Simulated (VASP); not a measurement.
Crystal: GaMo.

```
Ga Mo
1.0
     2.95000    0.00000    0.00000
     0.00000    2.95000    0.00000
     0.00000    0.00000    4.00000
Ga Mo
1 1
Direct
  0.50000 0.50000 0.50000
  0.00000 0.00000 0.00000
```

* Program: VASP 6.6.1
* Task: relaxation of cell and atoms
* Functional: PBE
* Potentials or basis: VASP PAW PBE potentials, release 64 (Ga_d, Mo_sv)
* Cutoff: 600 eV
* k mesh: 7 × 7 × 5
* Occupations: gaussian, width 0.2 eV
* Spin: no spin polarisation

At the start: pressure -15.4 GPa; volume 17.41 Å³/atom.

**Question.** How do energy, volume and symmetry change on relaxing?

**Answer.** Over 8 steps the energy falls by 113.9 meV/atom and the volume is 15.44 Å³/atom (-11.3 %); space group P4/mmm (No. 123, to 0.1 Å) before and after.

The path:
```csv
step,energy change (eV),largest force (eV/Å),pressure (GPa),volume (Å³)
1,0.0000,0.0000,-15.42,34.81
2,0.1187,0.0000,30.89,27.03
3,-0.2092,0.0000,-0.52,31.01
4,-0.2094,0.0000,0.10,30.92
5,-0.2129,0.0000,0.03,30.92
6,-0.2212,0.0000,0.00,30.92
7,-0.2276,0.0000,0.64,30.84
8,-0.2278,0.0000,0.32,30.88
```

Final structure:
```cif
data_structure
_symmetry_space_group_name_H-M 'P 1'
_symmetry_Int_Tables_number 1
_cell_length_a 2.7471
_cell_length_b 2.7471
_cell_length_c 4.0919
_cell_angle_alpha 90.000
_cell_angle_beta 90.000
_cell_angle_gamma 90.000
_cell_volume 30.88
loop_
_atom_site_label
_atom_site_type_symbol
_atom_site_fract_x
_atom_site_fract_y
_atom_site_fract_z
_atom_site_occupancy
Ga1 Ga 0.50000 0.50000 0.50000 1
Mo1 Mo 0.00000 0.00000 0.00000 1
```

Time and hardware: the PBE cell relaxation behind this (2 atoms in its input) took 51 s of wall time on one MPI rank of Intel Xeon 8481C. Launch command: `mpirun -np 1 vasp_std > vasp.out`. The host was shared, so the time is rough.
